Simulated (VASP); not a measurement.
# VMoN2 (P4/mmm) in VASP: a series of runs

Runs on VMoN2. Level: PBE. Tasks: single point.

Everything below comes from runs of VASP 6.6.1. Logs are shortened: lines on timing, memory, paths and dates and some standing lists are left out, and cuts for length are marked.

## (1) The cell of the first run

It takes space group P4/mmm (No. 123, tetragonal). Conventional cell: a = 2.998 Å, b = 2.998 Å, c = 4.228 Å, α = 90.00°, β = 90.00°, γ = 90.00°. V (site symmetry 4/mmm) has 6 N at 2.11 to 2.12 Å within 2.8 Å. Mo (site symmetry 4/mmm) has 6 N at 2.11 to 2.12 Å within 2.8 Å. N (site symmetry 4/mmm) has 2 Mo at 2.11 Å and 4 V at 2.12 Å within 2.8 Å. N (site symmetry 4/mmm) has 2 V at 2.11 Å and 4 Mo at 2.12 Å within 2.8 Å.

The cell was generated, and may not be a known phase.

## (2) Single point, PBE, collinear spin, ferromagnetic start

Contents of INCAR:

```
SYSTEM = VMoN2
ALGO     = Normal         ! electronic algorithm
EDIFF    = 1E-6           ! SCF threshold, eV
ENCUT    = 600            ! plane-wave cutoff, eV
GGA      = PE             ! functional
GGA_COMPAT= .False.      
ISIF     = 2              ! what is computed and relaxed
ISMEAR   = 0              ! smearing method
ISPIN    = 2              ! spin polarisation
LASPH    = .True.         ! aspherical terms in the spheres
LCHARG   = .False.        ! write CHGCAR
LMAXMIX  = 4              ! l up to which the mixer works
LORBIT   = 11             ! projections on sites
LREAL    = .False.        ! projectors in reciprocal space
LWAVE    = .False.        ! write WAVECAR
MAGMOM   = 2 1 0 0        ! initial moments
NBANDS   = 30             ! bands
NELM     = 200            ! most SCF steps
PREC     = Accurate       ! precision mode
SIGMA    = 0.15           ! smearing width, eV
```

Contents of KPOINTS:

```
k-points
0
Gamma
  4 4 3
  0 0 0
```

Contents of POSCAR:

```
VMoN2
1.0
    2.9983194968      0.0000000000      0.0000000000
    0.0000000000      2.9983194968      0.0000000000
    0.0000000000      0.0000000000      4.2280907892
V Mo N
1 1 2
Direct
    0.5000000000      0.5000000000      0.0000000000
    0.0000000000      0.0000000000      0.5000000000
    0.0000000000      0.0000000000      0.0000000000
    0.5000000000      0.5000000000      0.5000000000
```

Potentials or basis: VASP PAW PBE potentials, release 64 (V_sv, Mo_sv, N).

Command:

```console
> cat potpaw_PBE.64/V_sv/POTCAR potpaw_PBE.64/Mo_sv/POTCAR potpaw_PBE.64/N/POTCAR > POTCAR
> mpirun -np 1 vasp_std > vasp.out
```

OUTCAR:

```text
SYSTEM = VMoN2
   EDIFF = 1E-6
   ENCUT = 600
   GGA = PE
   ISIF = 2
   ISMEAR = 0
   ISPIN = 2
   LASPH = .True.
   LORBIT = 11
   LREAL = .False.
   NELM = 200
   PREC = Accurate

 ion  position               nearest neighbor table
   1  0.500  0.500  0.000-   4 2.11   4 2.11   3 2.12   3 2.12   3 2.12   3 2.12   2 2.99   2 2.99
                             2 2.99   2 2.99   2 2.99   2 2.99   2 2.99   2 2.99
   2  0.000  0.000  0.500-   3 2.11   3 2.11   4 2.12   4 2.12   4 2.12   4 2.12   1 2.99   1 2.99
                             1 2.99   1 2.99   1 2.99   1 2.99   1 2.99   1 2.99
   3  0.000  0.000  0.000-   2 2.11   2 2.11   1 2.12   1 2.12   1 2.12   1 2.12
   4  0.500  0.500  0.500-   1 2.11   1 2.11   2 2.12   2 2.12   2 2.12   2 2.12

  LATTYP: Found a simple tetragonal cell.
 ALAT       =     2.9983194968
 C/A-ratio  =     1.4101535189

  Lattice vectors:

 A1 = (   2.9983194968,   0.0000000000,   0.0000000000)
 A2 = (   0.0000000000,   2.9983194968,   0.0000000000)
 A3 = (   0.0000000000,   0.0000000000,   4.2280907892)

Analysis of symmetry for initial positions (statically):
=====================================================================
 Subroutine PRICEL returns:
 Original cell was already a primitive cell.

 Routine SETGRP: Setting up the symmetry group for a
 simple tetragonal supercell.

 Subroutine GETGRP returns: Found 16 space group operations
 (whereof 16 operations were pure point group operations)
 out of a pool of 16 trial point group operations.

The static configuration has the point symmetry D_4h.

Analysis of symmetry for dynamics (positions and initial velocities):
=====================================================================
 Subroutine PRICEL returns:
 Original cell was already a primitive cell.

 Routine SETGRP: Setting up the symmetry group for a
 simple tetragonal supercell.

 Subroutine GETGRP returns: Found 16 space group operations
 (whereof 16 operations were pure point group operations)
 out of a pool of 16 trial point group operations.

The dynamic configuration has the point symmetry D_4h.

Analysis of structural, dynamic, and magnetic symmetry:
=====================================================================
 Subroutine PRICEL returns:
 Original cell was already a primitive cell.

 Routine SETGRP: Setting up the symmetry group for a
 simple tetragonal supercell.

 Subroutine GETGRP returns: Found 16 space group operations
 (whereof 16 operations were pure point group operations)
 out of a pool of 16 trial point group operations.

The overall configuration has the point symmetry D_4h.

 Subroutine INISYM returns: Found 16 space group operations
 (whereof 16 operations are pure point group operations),
 and found     1 'primitive' translations

----------------------------------------------------------------------------------------

                                     Primitive cell

  volume of cell :      38.0102

  direct lattice vectors                    reciprocal lattice vectors
     2.998319497  0.000000000  0.000000000     0.333520161  0.000000000  0.000000000
     0.000000000  2.998319497  0.000000000     0.000000000  0.333520161  0.000000000
     0.000000000  0.000000000  4.228090789     0.000000000  0.000000000  0.236513370

  length of vectors
     2.998319497  2.998319497  4.228090789     0.333520161  0.333520161  0.236513370

  position of ions in fractional coordinates (direct lattice)
     0.500000000  0.500000000  0.000000000
     0.000000000  0.000000000  0.500000000
     0.000000000  0.000000000  0.000000000
     0.500000000  0.500000000  0.500000000

  ion indices of the primitive-cell ions
   primitive index   ion index
                 1           1
                 2           2
                 3           3
                 4           4

----------------------------------------------------------------------------------------

 KPOINTS: k-points

Automatic generation of k-mesh.
 Grid dimensions read from file:
 generate k-points for:    4    4    3

 Generating k-lattice:

  Cartesian coordinates                     Fractional coordinates (reciprocal lattice)
     0.083380040  0.000000000  0.000000000     0.250000000  0.000000000  0.000000000
     0.000000000  0.083380040  0.000000000     0.000000000  0.250000000  0.000000000
     0.000000000  0.000000000  0.078837790     0.000000000  0.000000000  0.333333333

  Length of vectors
     0.083380040  0.083380040  0.078837790

  Shift w.r.t. Gamma in fractional coordinates (k-lattice)
     0.000000000  0.000000000  0.000000000

 Subroutine IBZKPT returns following result:
 ===========================================

 Found     12 irreducible k-points:

 Following reciprocal coordinates:
            Coordinates               Weight
  0.000000  0.000000  0.000000      1.000000
  0.250000  0.000000  0.000000      4.000000
  0.500000  0.000000  0.000000      2.000000
  0.250000  0.250000  0.000000      4.000000
  0.500000  0.250000  0.000000      4.000000
  0.500000  0.500000  0.000000      1.000000
  0.000000  0.000000  0.333333      2.000000
  0.250000  0.000000  0.333333      8.000000
  0.500000  0.000000  0.333333      4.000000
  0.250000  0.250000  0.333333      8.000000
  0.500000  0.250000  0.333333      8.000000
  0.500000  0.500000  0.333333      2.000000
   k-points           NKPTS =     12   k-points in BZ     NKDIM =     12   number of bands    NBANDS=     30
   number of dos      NEDOS =    301   number of ions     NIONS =      4
   total plane-waves  NPLWV =  20736
   dimension x,y,z NGX =    24 NGY =   24 NGZ =   36
   dimension x,y,z NGXF=    48 NGYF=   48 NGZF=   72
   ions per type =               1   1   2
   NGX,Y,Z   is equivalent  to a cutoff of  13.31, 13.31, 14.15 a.u.
   NGXF,Y,Z  is equivalent  to a cutoff of  26.61, 26.61, 28.31 a.u.
 SYSTEM =  VMoN2
   PREC   = accura    normal or accurate (medium, high low for compatibility)
   ISTART =      0    job   : 0-new  1-cont  2-samecut
   ICHARG =      2    charge: 1-file 2-atom 10-const
   ISPIN  =      2    spin polarized calculation?
   LNONCOLLINEAR =      F non collinear calculations
   LSORBIT =      F    spin-orbit coupling
   LASPH  =      T    aspherical Exc in radial PAW
   ENCUT  =  600.0 eV  44.10 Ry    6.64 a.u.   5.99  5.99  8.44*2*pi/ulx,y,z
   NELM   =    200;   NELMIN=  2; NELMDL= -5     # of ELM steps
   EDIFF  = 0.1E-05   stopping-criterion for ELM
   LREAL  =      F    real-space projection
   EDIFFG = 0.1E-04   stopping-criterion for IOM
   NSW    =      0    number of steps for IOM
   IBRION =     -1    ionic relax: 0-MD 1-quasi-New 2-CG
   NFREE  =      0    steps in history (QN), initial steepest desc. (CG)
   ISIF   =      2    stress and relaxation
   ISYM   =      2    0-nonsym 1-usesym 2-fastsym
   POTIM  = 0.5000    time-step for ionic-motion
   TEBEG  =    0.0;   TEEND  =   0.0 temperature during run
   PSTRESS=    0.0 pullay stress
   NELECT =      37.0000    total number of electrons
   NUPDOWN=      -1.0000    fix difference up-down
   EMIN   =  10.00;   EMAX   =-10.00  energy-range for DOS
   EFERMI =   0.00;   METHOD = LEGACY
   ISMEAR =     0;   SIGMA  =   0.15  broadening in eV -4-tet -1-fermi 0-gaus
   EFERMI_NEDOS =   21; number of points for ismear=-14 and -15
   IALGO  =     38    algorithm
   IMIX   =      4    mixing-type and parameters
     AMIX     =   0.40;   BMIX     =  1.00
     AMIX_MAG =   1.60;   BMIX_MAG =  1.00
  volume/ion in A,a.u.               =       9.50        64.13
  Fermi-wavevector in a.u.,A,eV,Ry     =   1.622465  3.066014 35.815881  2.632393
  Thomas-Fermi vector in A             =   2.716074
   LORBIT       =     11    0 simple, 1 ext, 2 COOP (PROOUT), +10 PAW based schemes
   GGA     = PE    functional components
   LHFCALC =     F    Hartree Fock is set to
   AEXX    =    0.0000 exact exchange contribution
   IVDW    =     0    specifies the selected vdW correction
   LEPSILON=     F    determine dielectric tensor
   LRPA    =     F    only Hartree local field effects (RPA)
 spin polarized calculation
 Gauss-broadening in eV      SIGMA  =   0.15
  energy-cutoff  :      600.00
  volume of cell :       38.01
 maximum number of plane-waves:      1292
 NGX is ok and might be reduce to    24
   NGX = 11   NGY = 11   NGZ = 17

 number of electron      37.0000007 magnetization       0.1584110

 number of electron      37.0000006 magnetization      -0.0102633

 Free energy of the ion-electron system (eV)
  ---------------------------------------------------
  ext. energy  EPLUGINS =         0.00000000
  ---------------------------------------------------
  free energy    TOTEN  =       -38.64372695 eV

  energy without entropy =      -38.60095837  energy(sigma->0) =      -38.62234266

 E-fermi :  12.6436     XC(G=0): -13.6188

 val. band max:       12.6404187106   @ k =   0.0000   0.0000   0.3333
 cond. band min:      12.6635963905   @ k =   0.2500   0.0000   0.3333
 fundamental gap:      0.0231776799
 Fermi energy:        12.6436064196

 spin component 1

 k-point     1 :       0.0000    0.0000    0.0000
  band No.  band energies     occupation
      1     -52.5433      1.00000
      2     -49.6330      1.00000
      3     -26.5078      1.00000
      4     -26.3082      1.00000
      5     -26.3082      1.00000
      6     -23.8024      1.00000
[... 22 lines left out ...]
     29      23.7588      0.00000
     30      24.5823      0.00000

 k-point     2 :       0.2500    0.0000    0.0000
  band No.  band energies     occupation
      1     -52.5344      1.00000
      2     -49.6125      1.00000
      3     -26.4884      1.00000
      4     -26.4062      1.00000
      5     -26.2942      1.00000
      6     -23.8310      1.00000
[... 322 lines left out ...]
 k-point    12 :       0.5000    0.5000    0.3333
  band No.  band energies     occupation
      1     -52.5088      1.00000
      2     -49.5504      1.00000
      3     -26.4653      1.00000
      4     -26.4653      1.00000
      5     -26.4578      1.00000
      6     -23.9690      1.00000
[... 22 lines left out ...]
     29      23.6185      0.00000
     30      24.8714      0.00000
 Fermi energy:        12.6436064196

 spin component 2

 k-point     1 :       0.0000    0.0000    0.0000
  band No.  band energies     occupation
      1     -52.5547      1.00000
      2     -49.6315      1.00000
      3     -26.5213      1.00000
      4     -26.3183      1.00000
      5     -26.3183      1.00000
      6     -23.8006      1.00000
[... 22 lines left out ...]
     29      23.7573      0.00000
     30      24.5812      0.00000

 k-point     2 :       0.2500    0.0000    0.0000
  band No.  band energies     occupation
      1     -52.5458      1.00000
      2     -49.6109      1.00000
      3     -26.5020      1.00000
      4     -26.4162      1.00000
      5     -26.3042      1.00000
      6     -23.8294      1.00000
[... 322 lines left out ...]
 k-point    12 :       0.5000    0.5000    0.3333
  band No.  band energies     occupation
      1     -52.5202      1.00000
      2     -49.5489      1.00000
      3     -26.4752      1.00000
      4     -26.4752      1.00000
      5     -26.4715      1.00000
      6     -23.9674      1.00000
[... 22 lines left out ...]
     29      23.6161      0.00000
     30      24.8721      0.00000

------------------------ aborting loop because EDIFF is reached ----------------------------------------

  FORCE on cell =-STRESS in cart. coord.  units (eV):
  Direction    XX          YY          ZZ          XY          YZ          ZX
  --------------------------------------------------------------------------------------
  -------------------------------------------------------------------------------------
  Total        0.0975360      0.0975360      0.0172480      0.0000000      0.0000000     -0.0000000
  in kB        4.1112623      4.1112623      0.7270232      0.0000000      0.0000000     -0.0000000
  external PRESSURE =       2.9831826 kB  Pullay stress =       0.0000000 kB

 VOLUME and BASIS-vectors are now :
 -----------------------------------------------------------------------------
  energy-cutoff  :      600.00
  volume of cell :       38.01
      direct lattice vectors                 reciprocal lattice vectors
     2.998319497  0.000000000  0.000000000     0.333520161  0.000000000  0.000000000
     0.000000000  2.998319497  0.000000000     0.000000000  0.333520161  0.000000000
     0.000000000  0.000000000  4.228090789     0.000000000  0.000000000  0.236513370

 POSITION                                       TOTAL-FORCE (eV/Angst)
 -----------------------------------------------------------------------------------
      1.49916      1.49916      0.00000         0.000000      0.000000      0.000000
      0.00000      0.00000      2.11405         0.000000      0.000000      0.000000
      0.00000      0.00000      0.00000         0.000000      0.000000      0.000000
      1.49916      1.49916      2.11405         0.000000      0.000000      0.000000
 -----------------------------------------------------------------------------------
    total drift:                                0.000000     -0.000000     -0.000000

  FREE ENERGIE OF THE ION-ELECTRON SYSTEM (eV)
  ---------------------------------------------------
  free  energy   TOTEN  =       -38.6437269512 eV

  energy  without entropy=      -38.6009583740  energy(sigma->0) =      -38.62234266

 total charge

# of ion       s       p       d       tot
------------------------------------------
    1        2.210   6.230   3.128  11.568
    2        2.278   6.244   3.974  12.496
    3        1.234   2.488   0.000   3.722
    4        1.235   2.514   0.000   3.749
--------------------------------------------------
tot          6.957  17.475   7.102  31.534

 magnetization (x)

# of ion       s       p       d       tot
------------------------------------------
    1       -0.000  -0.000  -0.011  -0.011
    2       -0.000   0.000   0.002   0.002
    3       -0.000  -0.000   0.000  -0.000
    4       -0.000  -0.000   0.000  -0.000
--------------------------------------------------
tot         -0.000  -0.000  -0.008  -0.009
```

Wall time 44 s (1 thread of Intel Xeon (Emerald Rapids), shared host); peak memory 0.18 GiB.

What came out:

```
Free energy                                           : -38.6437 eV
Pressure                                              : 0.3 GPa
Net moment                                            : -0.01 μB per cell
Valence electrons inside the program's atomic spheres : V 11.57; Mo 12.50; N 3.72, 3.75
```

Caveat: the k points lie up to 0.52 Å⁻¹ apart; the moments typed at the start vanished in this run.

(Continued in part 2 of 2.)
